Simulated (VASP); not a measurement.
## Ta2AlN3: single point with PBE

The system is Ta2AlN3.

```
Ta Al N
1.0
     3.20418    0.00000    0.00000
    -1.60209    2.77490    0.00000
     0.00000    0.00000    8.42043
Ta Al N
2 1 3
Direct
  0.00000 0.00000 0.00403
  0.66667 0.33333 0.35325
  0.33333 0.66667 0.65864
  0.33333 0.66667 0.89177
  0.66667 0.33333 0.60410
  0.00000 0.00000 0.23821
```

| Quantity | Value |
| --- | --- |
| Program | VASP 6.6.1 |
| Task | single point |
| Functional | PBE |
| Potentials or basis | VASP PAW PBE potentials, release 64 (Ta_pv, Al, N) |
| Cutoff | 600 eV |
| k mesh | 6 × 6 × 2 |
| Occupations | gaussian, width 0.1 eV |
| Spin | collinear spin |
| Starting moments | [1.0, 1.0, 0.0, 0.0, 0.0, 0.0] μB |

| Quantity | Value |
| --- | --- |
| Pressure | 0.1 GPa |
| Largest force | 0.047 eV/Å |
| Net moment | 0.11 μB per cell |
| Site moments | Ta +0.01, +0.05; Al +0.00; N +0.00 μB |
| Valence electrons inside the program's atomic spheres | Ta 8.96, 8.88; Al 0.76; N 3.77, 3.80, 3.78 |

Forces in eV/Å, atoms in the order of the input:
```
Ta   0.000  0.000 -0.039
Ta   0.000  0.000  0.008
Al   0.000  0.000  0.015
N    0.000  0.000 -0.047
N    0.000  0.000  0.035
N    0.000  0.000  0.027
```

Stress tensor (GPa, compression positive):
```
-0.13  0.00  0.00
 0.00 -0.13  0.00
 0.00  0.00  0.49
```

Levels at points of the mesh, in eV from the Fermi level:
Spin up:
```tsv
k point	band 17	band 18	band 19	band 20	band 21	band 22	band 23	band 24
(0.00, 0.00, 0.00)	-3.67	-3.67	-0.80	0.20	0.58	0.58	1.04	1.04
(0.50, 0.00, 0.00)	-4.31	-4.29	-1.59	-0.44	0.29	1.21	2.51	2.78
(0.00, 0.00, 0.50)	-3.68	-3.68	-0.41	0.29	0.58	0.58	1.01	1.01
(0.50, 0.00, 0.50)	-4.16	-3.89	-1.62	-0.63	0.28	1.32	2.53	2.77
```
Spin down:
| k point | band 16 | band 17 | band 18 | band 19 | band 20 | band 21 | band 22 | band 23 | band 24 | band 25 |
| --- | --- | --- | --- | --- | --- | --- | --- | --- | --- | --- |
| (0.00, 0.00, 0.00) | -4.80 | -3.66 | -3.66 | -0.78 | 0.22 | 0.61 | 0.61 | 1.09 | 1.09 | 3.59 |
| (0.50, 0.00, 0.00) | -4.44 | -4.30 | -4.28 | -1.57 | -0.39 | 0.30 | 1.23 | 2.53 | 2.84 | 2.93 |
| (0.00, 0.00, 0.50) | -5.10 | -3.67 | -3.67 | -0.38 | 0.29 | 0.61 | 0.61 | 1.06 | 1.06 | 2.82 |
| (0.50, 0.00, 0.50) | -4.93 | -4.15 | -3.89 | -1.60 | -0.60 | 0.31 | 1.35 | 2.55 | 2.84 | 3.14 |

Run time: 2.9 min on 1 thread of Intel(R) Xeon(R) Processor (Emerald Rapids) (shared host), peak memory 0.3 GiB.

Caveat: the k points lie up to 0.38 Å⁻¹ apart; spin-orbit coupling is left out, which moves the levels of the heavy elements.
